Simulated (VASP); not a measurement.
# Fe (Im-3m) in VASP: a series of runs

Runs on Fe. Level: PBE. Tasks: single point.

Everything below comes from runs of VASP 6.6.1. Logs are shortened: lines on timing, memory, paths and dates and some standing lists are left out, and cuts for length are marked.

## (1) The cell of the first run

The structure is cubic, space group Im-3m (No. 229). The conventional cell has a = 2.721 Å, b = 2.721 Å, c = 2.721 Å, α = 90.00°, β = 90.00°, γ = 90.00°. Within 3.1 Å of Fe (site symmetry m-3m) lie 14 Fe at 2.36 to 2.72 Å.

## (2) Single point, PBE (volume scaled by 0.960)

File INCAR:

```
  PREC = Accurate
  ENCUT = 520
  EDIFF = 1E-7
  ISMEAR = 0
  SIGMA = 0.05
  LREAL = False
  LASPH = True
  NELM = 100
  ALGO = Fast
  ISIF = 2
  LWAVE = False
  LCHARG = True
  GGA = PE
  LELF = True
  LVHAR = True
  NBANDS = 10
```

File KPOINTS:

```
Automatic mesh
0
Gamma
  22 22 22
```

File POSCAR:

```
Fe
1.0
   -1.3603197998      1.3603197998      1.3603197998
    1.3603197998     -1.3603197998      1.3603197998
    1.3603197998      1.3603197998     -1.3603197998
Fe
1
Direct
    0.0000000000      0.0000000000      0.0000000000
```

Potentials or basis: VASP PAW PBE potentials, release 64 (Fe).

The run is started by

```bash
$ cat potpaw_PBE.64/Fe/POTCAR > POTCAR
$ mpirun -np 1 vasp_std > vasp.out
```

OUTCAR:

```text
PREC = Accurate
   ENCUT = 520
   EDIFF = 1E-7
   ISMEAR = 0
   LREAL = False
   LASPH = True
   NELM = 100
   ISIF = 2
   GGA = PE

 ion  position               nearest neighbor table
   1  0.000  0.000  0.000-

  LATTYP: Found a body centered cubic cell.
 ALAT       =     2.7206395996

  Lattice vectors:

 A1 = (  -1.3603197998,   1.3603197998,   1.3603197998)
 A2 = (   1.3603197998,  -1.3603197998,   1.3603197998)
 A3 = (   1.3603197998,   1.3603197998,  -1.3603197998)

Analysis of symmetry for initial positions (statically):
=====================================================================
 Subroutine PRICEL returns:
 Original cell was already a primitive cell.

 Routine SETGRP: Setting up the symmetry group for a
 body centered cubic supercell.

 Subroutine GETGRP returns: Found 48 space group operations
 (whereof 48 operations were pure point group operations)
 out of a pool of 48 trial point group operations.

The static configuration has the point symmetry O_h .

Analysis of symmetry for dynamics (positions and initial velocities):
=====================================================================
 Subroutine PRICEL returns:
 Original cell was already a primitive cell.

 Routine SETGRP: Setting up the symmetry group for a
 body centered cubic supercell.

 Subroutine GETGRP returns: Found 48 space group operations
 (whereof 48 operations were pure point group operations)
 out of a pool of 48 trial point group operations.

The dynamic configuration has the point symmetry O_h .

 Subroutine INISYM returns: Found 48 space group operations
 (whereof 48 operations are pure point group operations),
 and found     1 'primitive' translations

----------------------------------------------------------------------------------------

                                     Primitive cell

  volume of cell :      10.0689

  direct lattice vectors                    reciprocal lattice vectors
    -1.360319800  1.360319800  1.360319800     0.000000000  0.367560628  0.367560628
     1.360319800 -1.360319800  1.360319800     0.367560628  0.000000000  0.367560628
     1.360319800  1.360319800 -1.360319800     0.367560628  0.367560628  0.000000000

  length of vectors
     2.356143008  2.356143008  2.356143008     0.519809225  0.519809225  0.519809225

  position of ions in fractional coordinates (direct lattice)
     0.000000000  0.000000000  0.000000000

  ion indices of the primitive-cell ions
   primitive index   ion index
                 1           1

----------------------------------------------------------------------------------------

 KPOINTS: Automatic mesh

Automatic generation of k-mesh.
 Grid dimensions read from file:
 generate k-points for:   22   22   22

 Generating k-lattice:

  Cartesian coordinates                     Fractional coordinates (reciprocal lattice)
     0.000000000  0.016707301  0.016707301     0.045454545  0.000000000  0.000000000
     0.016707301  0.000000000  0.016707301     0.000000000  0.045454545  0.000000000
     0.016707301  0.016707301  0.000000000     0.000000000  0.000000000  0.045454545

  Length of vectors
     0.023627692  0.023627692  0.023627692

  Shift w.r.t. Gamma in fractional coordinates (k-lattice)
     0.000000000  0.000000000  0.000000000

 Subroutine IBZKPT returns following result:
 ===========================================

 Found    328 irreducible k-points:

 Following reciprocal coordinates:
            Coordinates               Weight
  0.000000  0.000000  0.000000      1.000000
  0.045455  0.000000  0.000000     12.000000
  0.090909  0.000000  0.000000     12.000000
  0.136364  0.000000  0.000000     12.000000
  0.181818  0.000000  0.000000     12.000000
  0.227273  0.000000  0.000000     12.000000
[... 16 lines left out ...]
  0.090909  0.090909  0.000000     24.000000
  0.136364  0.090909  0.000000     48.000000
 [... further k-points ...]
   k-points           NKPTS =    328   k-points in BZ     NKDIM =    328   number of bands    NBANDS=     10
   number of dos      NEDOS =    301   number of ions     NIONS =      1
   total plane-waves  NPLWV =   5832
   dimension x,y,z NGX =    18 NGY =   18 NGZ =   18
   dimension x,y,z NGXF=    36 NGYF=   36 NGZF=   36
   ions per type =               1
   NGX,Y,Z   is equivalent  to a cutoff of  12.70, 12.70, 12.70 a.u.
   NGXF,Y,Z  is equivalent  to a cutoff of  25.40, 25.40, 25.40 a.u.
 SYSTEM =  unknown system
   PREC   = accura    normal or accurate (medium, high low for compatibility)
   ISTART =      0    job   : 0-new  1-cont  2-samecut
   ICHARG =      2    charge: 1-file 2-atom 10-const
   ISPIN  =      1    spin polarized calculation?
   LNONCOLLINEAR =      F non collinear calculations
   LSORBIT =      F    spin-orbit coupling
   LASPH  =      T    aspherical Exc in radial PAW
   ENCUT  =  520.0 eV  38.22 Ry    6.18 a.u.   4.38  4.38  4.38*2*pi/ulx,y,z
   NELM   =    100;   NELMIN=  2; NELMDL= -5     # of ELM steps
   EDIFF  = 0.1E-06   stopping-criterion for ELM
   LREAL  =      F    real-space projection
   EDIFFG = 0.1E-05   stopping-criterion for IOM
   NSW    =      0    number of steps for IOM
   IBRION =     -1    ionic relax: 0-MD 1-quasi-New 2-CG
   NFREE  =      0    steps in history (QN), initial steepest desc. (CG)
   ISIF   =      2    stress and relaxation
   ISYM   =      2    0-nonsym 1-usesym 2-fastsym
   POTIM  = 0.5000    time-step for ionic-motion
   TEBEG  =    0.0;   TEEND  =   0.0 temperature during run
   PSTRESS=    0.0 pullay stress
   NELECT =       8.0000    total number of electrons
   NUPDOWN=      -1.0000    fix difference up-down
   EMIN   =  10.00;   EMAX   =-10.00  energy-range for DOS
   EFERMI =   0.00;   METHOD = LEGACY
   ISMEAR =     0;   SIGMA  =   0.05  broadening in eV -4-tet -1-fermi 0-gaus
   EFERMI_NEDOS =   21; number of points for ismear=-14 and -15
   IALGO  =     68    algorithm
   IMIX   =      4    mixing-type and parameters
     AMIX     =   0.40;   BMIX     =  1.00
     AMIX_MAG =   1.60;   BMIX_MAG =  1.00
  volume/ion in A,a.u.               =      10.07        67.95
  Fermi-wavevector in a.u.,A,eV,Ry     =   1.516272  2.865339 31.280897  2.299081
  Thomas-Fermi vector in A             =   2.625684
   LORBIT       =      0    0 simple, 1 ext, 2 COOP (PROOUT), +10 PAW based schemes
   GGA     = PE    functional components
   LHFCALC =     F    Hartree Fock is set to
   AEXX    =    0.0000 exact exchange contribution
   IVDW    =     0    specifies the selected vdW correction
   LEPSILON=     F    determine dielectric tensor
   LRPA    =     F    only Hartree local field effects (RPA)
 non-spin polarized calculation
 RMM-DIIS sequential band-by-band and
 Gauss-broadening in eV      SIGMA  =   0.05
  energy-cutoff  :      520.00
  volume of cell :       10.07
 maximum number of plane-waves:       279
 NGX is ok and might be reduce to    18
   NGX =  9   NGY =  9   NGZ =  9

 number of electron       7.9999994 magnetization

 Free energy of the ion-electron system (eV)
  ---------------------------------------------------
  ext. energy  EPLUGINS =         0.00000000
  ---------------------------------------------------
  free energy    TOTEN  =        -7.75293118 eV

  energy without entropy =       -7.74912007  energy(sigma->0) =       -7.75102562

 E-fermi :   7.2074     XC(G=0): -13.8569

 val. band max:        7.2037755948   @ k =   0.1818   0.0455   0.0455
 cond. band min:       7.2084016462   @ k =   0.0909   0.0909   0.0000
 fundamental gap:      0.0046260514
 Fermi energy:         7.2073534926

 k-point     1 :       0.0000    0.0000    0.0000
  band No.  band energies     occupation
      1      -1.9360      2.00000
      2       5.3019      2.00000
      3       5.3019      2.00000
      4       5.3019      2.00000
      5       7.1448      1.92319
      6       7.1448      1.92318
      7      33.2754      0.00000
      8      33.2754      0.00000
      9      33.2754      0.00000
     10      39.3562      0.00000

 k-point     2 :       0.0455    0.0000    0.0000
  band No.  band energies     occupation
      1      -1.8412      2.00000
      2       5.2714      2.00000
      3       5.2987      2.00000
      4       5.3585      2.00000
      5       7.1118      1.99314
      6       7.1472      1.91109
      7      32.7588      0.00000
      8      33.1772      0.00000
      9      33.2544      0.00000
     10      39.0534      0.00000

 k-point     3 :       0.0909    0.0000    0.0000
  band No.  band energies     occupation
      1      -1.5609      2.00000
      2       5.1829      2.00000
      3       5.2832      2.00000
      4       5.5256      2.00000
      5       7.0264      2.00000
      6       7.1549      1.86194
      7      31.4633      0.00000
      8      32.8267      0.00000
      9      33.1972      0.00000
     10      38.6166      0.00000

 k-point     4 :       0.1364    0.0000    0.0000
  band No.  band energies     occupation
      1      -1.1087      2.00000
      2       5.0455      2.00000
      3       5.2419      2.00000
      4       5.7950      2.00000
      5       6.9258      2.00000
      6       7.1692      1.71996
      7      29.7310      0.00000
      8      32.1556      0.00000
      9      33.1176      0.00000
     10      38.5326      0.00000
[... 222 lines left out ...]
 k-point    22 :       0.4545    0.0455    0.0000
  band No.  band energies     occupation
      1       2.0886      2.00000
      2       3.9379      2.00000
      3       6.9656      2.00000
      4       7.1332      1.96408
      5       7.7644      0.00000
      6       8.9605      0.00000
      7      16.3041      0.00000
      8      26.3150      0.00000
      9      29.2075      0.00000
     10      33.1425      0.00000

 k-point    23 :       0.0909    0.0909    0.0000
  band No.  band energies     occupation
      1      -0.8443      2.00000
      2       5.0318      2.00000
      3       5.1142      2.00000
      4       5.9917      2.00000
      5       6.8476      2.00000
      6       7.2084      0.97635
      7      29.3526      0.00000
      8      30.6641      0.00000
      9      33.7837      0.00000
     10      36.1921      0.00000

 k-point    24 :       0.1364    0.0909    0.0000
  band No.  band energies     occupation
      1      -0.2581      2.00000
      2       4.8767      2.00000
      3       5.0054      2.00000
      4       6.3702      2.00000
      5       6.7692      2.00000
      6       7.2552      0.17599
      7      27.7085      0.00000
      8      29.4947      0.00000
      9      33.8437      0.00000
     10      34.7065      0.00000

 [... further k-points ...]
[... 5 lines left out ...]
  --------------------------------------------------------------------------------------
  -------------------------------------------------------------------------------------
  Total        0.7135632      0.7135632      0.7135632      0.0000000     -0.0000000     -0.0000000
  in kB      113.5429043    113.5429043    113.5429043      0.0000000     -0.0000000     -0.0000000
  external PRESSURE =     113.5429043 kB  Pullay stress =       0.0000000 kB

 VOLUME and BASIS-vectors are now :
 -----------------------------------------------------------------------------
  energy-cutoff  :      520.00
  volume of cell :       10.07
      direct lattice vectors                 reciprocal lattice vectors
    -1.360319800  1.360319800  1.360319800     0.000000000  0.367560628  0.367560628
     1.360319800 -1.360319800  1.360319800     0.367560628  0.000000000  0.367560628
     1.360319800  1.360319800 -1.360319800     0.367560628  0.367560628  0.000000000

 POSITION                                       TOTAL-FORCE (eV/Angst)
 -----------------------------------------------------------------------------------
      0.00000      0.00000      0.00000         0.000000      0.000000      0.000000
 -----------------------------------------------------------------------------------
    total drift:                                0.000000     -0.000000      0.000000

  FREE ENERGIE OF THE ION-ELECTRON SYSTEM (eV)
  ---------------------------------------------------
  free  energy   TOTEN  =        -7.7529311754 eV

  energy  without entropy=       -7.7491200740  energy(sigma->0) =       -7.75102562
```

Run time: 30 s. Hardware: 1 thread of AMD EPYC 7R13 (Zen 3), shared host; peak memory 0.11 GiB.

Results:

```yaml
Free_energy: -7.7529 eV
Pressure: 11.4 GPa
Band_gap_on_the_k_mesh: zero (band 4 reaches 8.30 eV, above the bottom of band 5 at 6.06 eV)
```

Levels at points of the mesh, in eV from the Fermi level:
```
           k point  band 2  band 3  band 4  band 5  band 6  band 7
(0.00, 0.00, 0.00)   -1.91   -1.91   -1.91   -0.06   -0.06   26.07
(0.50, 0.00, 0.00)   -3.29   -0.08    0.21    0.50    1.43    8.97
(0.50, 0.50, 0.50)   -4.96    1.09    1.09    1.09   10.91   10.91
```

Caveat: the cell differs from its parent crystal (volume scaled by 0.960); the run has no spin polarisation. Spin polarisation is off, so any magnetic state and its effect on volume and gap are missing.

## (3) Single point, PBE (volume scaled by 0.980)

File INCAR:

```
PREC     = Accurate       # precision mode
ENCUT    = 520            # plane-wave cutoff, eV
EDIFF    = 1E-6           # SCF threshold, eV
ISMEAR   = 0              # smearing method
SIGMA    = 0.05           # smearing width, eV
LREAL    = False          # projectors in reciprocal space
LASPH    = True           # aspherical terms in the spheres
NELM     = 80             # most SCF steps
ALGO     = Normal         # electronic algorithm
ISIF     = 2              # what is computed and relaxed
LWAVE    = False          # write WAVECAR
LCHARG   = False          # write CHGCAR
GGA      = PE             # functional
NBANDS   = 10             # bands
```

KPOINTS is that of step 2.

File POSCAR:

```
Fe
1.0
   -1.3697016121      1.3697016121      1.3697016121
    1.3697016121     -1.3697016121      1.3697016121
    1.3697016121      1.3697016121     -1.3697016121
Fe
1
Direct
    0.0000000000      0.0000000000      0.0000000000
```

Potentials or basis: VASP PAW PBE potentials, release 64 (Fe).

The run is started by

```bash
$ cat potpaw_PBE.64/Fe/POTCAR > POTCAR
$ mpirun -np 1 vasp_std > vasp.out
```

It took 19 s on 1 thread of AMD EPYC 7R13 (Zen 3), shared host; peak memory 0.11 GiB.

Results (log left out):

- Free energy: -7.7635 eV
- Pressure: 4.3 GPa
- Band gap on the k mesh: zero (band 4 reaches 8.03 eV, above the bottom of band 5 at 5.86 eV)

Levels at points of the mesh, in eV from the Fermi level:
| k point | band 1 | band 2 | band 3 | band 4 | band 5 | band 6 | band 7 | band 8 | band 9 |
| --- | --- | --- | --- | --- | --- | --- | --- | --- | --- |
| (0.00, 0.00, 0.00) | -9.02 | -1.85 | -1.85 | -1.85 | -0.06 | -0.06 | 25.86 | 25.86 | 25.86 |
| (0.50, 0.00, 0.00) | -5.04 | -3.19 | -0.08 | 0.20 | 0.49 | 1.39 | 8.76 | 19.18 | 22.06 |
| (0.50, 0.50, 0.50) | -4.81 | -4.81 | 1.06 | 1.06 | 1.06 | 10.74 | 10.74 | 10.74 | 17.07 |

Caveat: the cell differs from its parent crystal (volume scaled by 0.980); the run has no spin polarisation.

## (4) Single point, PBE

This run uses another cell than the first one, of 10.48 Å³/atom, 1.041 times its volume.

File INCAR:

```
SYSTEM = Fe
PREC = Accurate
ENCUT = 520
EDIFF = 1E-7
ISMEAR = 0
SIGMA = 0.05
LREAL = .False.
LASPH = .True.
NELM = 80
ALGO = Normal
ISIF = 2
LWAVE = .False.
LCHARG = .False.
GGA = PE
NBANDS = 10
```

File KPOINTS:

```
regular mesh
0
Gamma
  22 22 22
  0 0 0
```

File POSCAR:

```
Fe
1.0
   -1.3785283526      1.3785283526      1.3785283526
    1.3785283526     -1.3785283526      1.3785283526
    1.3785283526      1.3785283526     -1.3785283526
Fe
1
Direct
    0.0000000000      0.0000000000      0.0000000000
```

The run is started by

```bash
$ cat potpaw_PBE.64/Fe/POTCAR > POTCAR
$ mpirun -np 1 vasp_std > vasp.out
```

It took 21 s on 1 thread of AMD EPYC 7R13 (Zen 3), shared host; peak memory 0.12 GiB.

The run converged. Its results:

```yaml
Free_energy: -7.7664 eV
Pressure: -0.3 GPa
Band_gap_on_the_k_mesh: zero (band 4 reaches 7.78 eV, above the bottom of band 5 at 5.67 eV)
```

Levels at points of the mesh, in eV from the Fermi level:
```tsv
k point	band 1	band 2	band 3	band 4	band 5	band 6	band 7	band 8	band 9
(0.00, 0.00, 0.00)	-8.90	-1.80	-1.80	-1.80	-0.06	-0.06	25.67	25.67	25.67
(0.50, 0.00, 0.00)	-4.92	-3.10	-0.08	0.19	0.49	1.35	8.57	19.02	21.74
(0.50, 0.50, 0.50)	-4.67	-4.67	1.03	1.03	1.03	10.59	10.59	10.59	16.85
```

Caveat: the run has no spin polarisation. Spin polarisation is off, so any magnetic state and its effect on volume and gap are missing.

## (5) Single point, PBE

This run uses another cell than the first one, of 10.49 Å³/atom, 1.042 times its volume.

File INCAR:

```
PREC = Accurate
ENCUT = 520
EDIFF = 1E-6
ISMEAR = 0
SIGMA = 0.05
LREAL = F
LASPH = T
NELM = 80
ALGO = Fast
ISIF = 2
LWAVE = F
LCHARG = F
GGA = PE
NBANDS = 10
```

File KPOINTS:

```
regular mesh
0
Gamma
  22 22 22
```

File POSCAR:

```
Fe
1.0
   -1.3789566335      1.3789566335      1.3789566335
    1.3789566335     -1.3789566335      1.3789566335
    1.3789566335      1.3789566335     -1.3789566335
Fe
1
Direct
    0.0000000000      0.0000000000      0.0000000000
```

The run is started by

```bash
$ cat potpaw_PBE.64/Fe/POTCAR > POTCAR
$ mpirun -np 1 vasp_std > vasp.out
```

Run time: 25 s. Hardware: 1 thread of AMD EPYC 7R13 (Zen 3), shared host; peak memory 0.12 GiB.

Results (log left out):

```yaml
Free_energy: -7.7664 eV
Pressure: -0.5 GPa
Band_gap_on_the_k_mesh: zero (band 4 reaches 7.76 eV, above the bottom of band 5 at 5.66 eV)
```

Levels at points of the mesh, in eV from the Fermi level:
```
           k point  band 1  band 2  band 3  band 4  band 5  band 6  band 7  band 8  band 9
(0.00, 0.00, 0.00)   -8.90   -1.80   -1.80   -1.80   -0.06   -0.06   25.66   25.66   25.66
(0.50, 0.00, 0.00)   -4.91   -3.10   -0.08    0.19    0.49    1.34    8.56   19.01   21.72
(0.50, 0.50, 0.50)   -4.67   -4.67    1.03    1.03    1.03   10.59   10.59   10.59   16.84
```

Caveat: the run has no spin polarisation.

## (6) Overview

```tsv
cell	gap on the mesh (eV)	pressure (GPa)
a = 2.356 Å, angles 109.5°, 1 atom	none	11.4
a = 2.372 Å, angles 109.5°, 1 atom	none	4.3
a = 2.388 Å, angles 109.5°, 1 atom	none	-0.5
```

Alike in all rows: task single point; level PBE; potentials or basis VASP PAW PBE potentials, release 64 (Fe); no spin polarisation; k mesh 22 × 22 × 22; cutoff (eV) 520; smearing gaussian 0.05 eV.

Caveats: the run has no spin polarisation.

Absolute energies hang on the potentials; compare differences alone.
